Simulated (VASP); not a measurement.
Set up this calculation in VASP 6.6.1, as the native input.

| Item | Value |
| --- | --- |
| Task | single point |
| Functional | PBEsol |
| Potentials or basis | VASP PAW PBE potentials, release 64 (In_d, P) |
| Cutoff | 500 eV |
| k mesh | 2 × 2 × 2 |
| Occupations | gaussian, width 0.01 eV |
| Spin | no spin polarisation |
| Dipole correction | no |
| Further INCAR settings | ALGO = Normal; EDIFF = 1e-06; NBANDS = 16 |

The structure of InP lies in POSCAR:

```
InP
1.0
    0.0000000000      2.9537876370      2.9537876370
    2.9537876370      0.0000000000      2.9537876370
    2.9537876370      2.9537876370      0.0000000000
In P
1 1
Direct
    0.0000000000      0.0000000000      0.0000000000
    0.2500000000      0.2500000000      0.2500000000
```

One way to write it, as run:

INCAR

```
  PREC = Accurate
  ENCUT = 500
  EDIFF = 1E-6
  ISMEAR = 0
  SIGMA = 0.01
  LREAL = F
  LASPH = T
  NELM = 120
  ALGO = Normal
  ISIF = 2
  LWAVE = F
  LCHARG = T
  GGA = PS
  LELF = T
  LVHAR = T
  NBANDS = 16
  GGA_COMPAT = F
```

KPOINTS

```
regular mesh
0
Gamma
  2 2 2
```

Potentials or basis: VASP PAW PBE potentials, release 64 (In_d, P).

The run is started by

```sh
$ cat potpaw_PBE.64/In_d/POTCAR potpaw_PBE.64/P/POTCAR > POTCAR
$ mpirun -np 1 vasp_std > vasp.out
```

It gave:

```yaml
Pressure: 2.9 GPa
Band_gap_on_the_k_mesh: 0.37 eV, direct
```

Caveat: the k points lie up to 0.92 Å⁻¹ apart; the PAW data sets were made with another functional, which shifts forces and pressure a little; spin-orbit coupling is left out, which moves the levels of the heavy elements.

Run time: 11 s on 1 thread of Intel Xeon 8259CL, on a shared host, peak memory 0.16 GiB.
